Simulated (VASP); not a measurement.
# Au (Fm-3m) in VASP: further runs, part 2 of 3

VASP 6.6.1. The steps go on from the part before.

## 4. Electric field gradients, PBEsol

This run uses another cell than the first one, of 17.95 Å³/atom.

INCAR

```
SYSTEM = Au
ALGO     = Normal         ! electronic algorithm
EDIFF    = 1E-8           ! SCF threshold, eV
ENCUT    = 520            ! plane-wave cutoff, eV
GGA      = PS             ! functional
ISIF     = 2              ! what is computed and relaxed
ISMEAR   = -1             ! smearing method
LASPH    = .True.         ! aspherical terms in the spheres
LCHARG   = .False.        ! write CHGCAR
LEFG     = .True.       
LREAL    = .False.        ! projectors in reciprocal space
LWAVE    = .False.        ! write WAVECAR
NBANDS   = 12             ! bands
NELM     = 100            ! most SCF steps
PREC     = Accurate       ! precision mode
SIGMA    = 0.03           ! smearing width, eV
```

KPOINTS

```
k-points
0
Gamma
  14 14 14
  0 0 0
```

POSCAR

```
Au
1.0
    0.0000000000      2.0782666844      2.0782666844
    2.0782666844      0.0000000000      2.0782666844
    2.0782666844      2.0782666844      0.0000000000
Au
1
Direct
    0.0000000000      0.0000000000      0.0000000000
```

Potentials or basis: VASP PAW PBE potentials, release 64 (Au).

Launch:

```
$ cat potpaw_PBE.64/Au/POTCAR > POTCAR
$ mpirun -np 1 vasp_std > vasp.out
```

OUTCAR:

```text
SYSTEM = Au
   EDIFF = 1E-8
   ENCUT = 520
   GGA = PS
   ISIF = 2
   ISMEAR = -1
   LASPH = .True.
   LREAL = .False.
   NELM = 100
   PREC = Accurate

 ion  position               nearest neighbor table
   1  0.000  0.000  0.000-

  LATTYP: Found a face centered cubic cell.
 ALAT       =     4.1565333688

  Lattice vectors:

 A1 = (   0.0000000000,   2.0782666844,   2.0782666844)
 A2 = (   2.0782666844,   0.0000000000,   2.0782666844)
 A3 = (   2.0782666844,   2.0782666844,   0.0000000000)

[... 564 lines left out ...]
    total drift:                                0.000000      0.000000      0.000000

  FREE ENERGIE OF THE ION-ELECTRON SYSTEM (eV)
  ---------------------------------------------------
  free  energy   TOTEN  =        -3.8959958239 eV

  energy  without entropy=       -3.8953752274  energy(sigma->0) =       -3.89568553

 Electric field gradients (V/A^2)
---------------------------------------------------------------------
 ion       V_xx      V_yy      V_zz      V_xy      V_xz      V_yz
---------------------------------------------------------------------
   1      -0.000     0.000     0.000    -0.000    -0.000    -0.000
---------------------------------------------------------------------

 Electric field gradients after diagonalization (V/A^2)
 (convention: |V_zz| > |V_xx| > |V_yy|)
----------------------------------------------------------------------
 ion       V_xx      V_yy      V_zz     asymmetry (V_yy - V_xx)/ V_zz
----------------------------------------------------------------------
   1       0.000     0.000    -0.001       0.000
----------------------------------------------------------------------

           NMR quadrupolar parameters

 Cq : quadrupolar parameter    Cq=e*Q*V_zz/h
 eta: asymmetry parameters     (V_yy - V_xx)/ V_zz
 Q  : nuclear electric quadrupole moment in mb (millibarn)
----------------------------------------------------------------------
 ion       Cq(MHz)       eta       Q (mb)
----------------------------------------------------------------------
   1      -0.000       0.000       1.000
----------------------------------------------------------------------
```

stdout:

```text
POSCAR found type information on POSCAR Au
 POSCAR found :  1 types and       1 ions
 scaLAPACK will be used
 -----------------------------------------------------------------------------
|                                                                             |
|                                                                             |
|     You enforced a specific xc type in the INCAR file but a different       |
|     I HOPE YOU KNOW WHAT YOU ARE DOING!                                     |
|                                                                             |
 -----------------------------------------------------------------------------

 LDA part: xc-table for (Slater+PW92), standard interpolation
 POSCAR, INCAR and KPOINTS ok, starting setup
 FFT: planning ... GRIDC
 FFT: planning ... GRID_SOFT
 FFT: planning ... GRID
 WAVECAR not read
 entering main loop
ion   1
```

Run time: 13 s. Hardware: 1 thread of Intel Xeon 8259CL, shared host; peak memory 0.16 GiB.

What came out:

- Free energy: -3.8960 eV
- Pressure: -8.4 GPa
- Band gap on the k mesh: zero (an odd number of electrons rules out a gap without spin polarisation)
- Largest electric field gradient by atom: zero within the noise of the run

Levels at points of the mesh, in eV from the Fermi level:
```
           k point  band 4  band 5  band 6  band 7  band 8  band 9
(0.00, 0.00, 0.00)   -4.31   -2.92   -2.92   14.65   18.35   18.35
(0.50, 0.00, 0.00)   -1.82   -1.82   -0.69    2.88   14.08   16.79
(0.50, 0.50, 0.00)   -1.53   -1.53    1.20    5.43    9.90    9.90
```

Caveat: the cell stands under tension; the PAW data sets were made with another functional, which shifts forces and pressure a little; spin-orbit coupling is left out, which moves the levels of the heavy elements.

## 5. Electric field gradients, r2SCAN

POSCAR

```
Au
1.0
    0.0000000000      2.0501785562      2.0501785562
    2.0501785562      0.0000000000      2.0501785562
    2.0501785562      2.0501785562      0.0000000000
Au
1
Direct
    0.0000000000      0.0000000000      0.0000000000
```

INCAR.step1

```
SYSTEM = Au
PREC = Accurate
ENCUT = 520
ISMEAR = -1
SIGMA = 0.03
LREAL = .False.
LASPH = .True.
NELM = 100
NBANDS = 12
GGA = PE
ALGO = Normal
EDIFF = 1E-4
LWAVE = .True.
LCHARG = .False.
```

INCAR.step2

```
SYSTEM = Au
PREC = Accurate
ENCUT = 520
EDIFF = 1E-8
ISMEAR = -1
SIGMA = 0.03
LREAL = .False.
LASPH = .True.
NELM = 100
ALGO = Normal
ISIF = 2
LWAVE = .False.
LCHARG = .False.
METAGGA = R2SCAN
LMIXTAU = .True.
LEFG = .True.
NBANDS = 12
ISTART = 1
```

KPOINTS

```
regular mesh
0
Gamma
  14 14 14
  0 0 0
```

Potentials or basis: VASP PAW PBE potentials, release 64 (Au).

Launch:

```
$ cat potpaw_PBE.64/Au/POTCAR > POTCAR
$ cp INCAR.step1 INCAR
$ mpirun -np 1 vasp_std > vasp.out
$ cp INCAR.step2 INCAR
$ mpirun -np 1 vasp_std > vasp.out
```

OUTCAR:

```text
SYSTEM = Au
   PREC = Accurate
   ENCUT = 520
   EDIFF = 1E-8
   ISMEAR = -1
   LREAL = .False.
   LASPH = .True.
   NELM = 100
   ISIF = 2
   METAGGA = R2SCAN
   ISTART = 1

 ion  position               nearest neighbor table
   1  0.000  0.000  0.000-

  LATTYP: Found a face centered cubic cell.
 ALAT       =     4.1003571124

  Lattice vectors:

 A1 = (   0.0000000000,   2.0501785562,   2.0501785562)
 A2 = (   2.0501785562,   0.0000000000,   2.0501785562)
 A3 = (   2.0501785562,   2.0501785562,   0.0000000000)

[... 564 lines left out ...]
    total drift:                               -0.000000     -0.000000     -0.000000

  FREE ENERGIE OF THE ION-ELECTRON SYSTEM (eV)
  ---------------------------------------------------
  free  energy   TOTEN  =       -50.5893705312 eV

  energy  without entropy=      -50.5888430949  energy(sigma->0) =      -50.58910681

 Electric field gradients (V/A^2)
---------------------------------------------------------------------
 ion       V_xx      V_yy      V_zz      V_xy      V_xz      V_yz
---------------------------------------------------------------------
   1       0.000    -0.000    -0.000    -0.000    -0.000    -0.000
---------------------------------------------------------------------

 Electric field gradients after diagonalization (V/A^2)
 (convention: |V_zz| > |V_xx| > |V_yy|)
----------------------------------------------------------------------
 ion       V_xx      V_yy      V_zz     asymmetry (V_yy - V_xx)/ V_zz
----------------------------------------------------------------------
   1       0.000     0.000    -0.000       0.000
----------------------------------------------------------------------

           NMR quadrupolar parameters

 Cq : quadrupolar parameter    Cq=e*Q*V_zz/h
 eta: asymmetry parameters     (V_yy - V_xx)/ V_zz
 Q  : nuclear electric quadrupole moment in mb (millibarn)
----------------------------------------------------------------------
 ion       Cq(MHz)       eta       Q (mb)
----------------------------------------------------------------------
   1      -0.000       0.000       1.000
----------------------------------------------------------------------
```

Run time: 84 s. Hardware: 1 thread of Intel Xeon 8259CL, shared host; peak memory 0.16 GiB.

Results:

- Free energy: -50.5894 eV
- Pressure: 3.0 GPa
- Band gap on the k mesh: zero (an odd number of electrons rules out a gap without spin polarisation)
- Largest electric field gradient by atom: zero within the noise of the run

Levels at points of the mesh, in eV from the Fermi level:
```tsv
k point	band 4	band 5	band 6	band 7	band 8	band 9
(0.00, 0.00, 0.00)	-4.82	-3.31	-3.31	15.41	19.43	19.43
(0.50, 0.00, 0.00)	-2.09	-2.09	-0.68	3.18	14.89	17.91
(0.50, 0.50, 0.00)	-1.75	-1.75	1.29	5.99	10.56	10.56
```

Caveat: the cell stands under pressure; the PAW data sets were made with another functional, which shifts forces and pressure a little; spin-orbit coupling is left out, which moves the levels of the heavy elements.

[end of part 2 of 3]
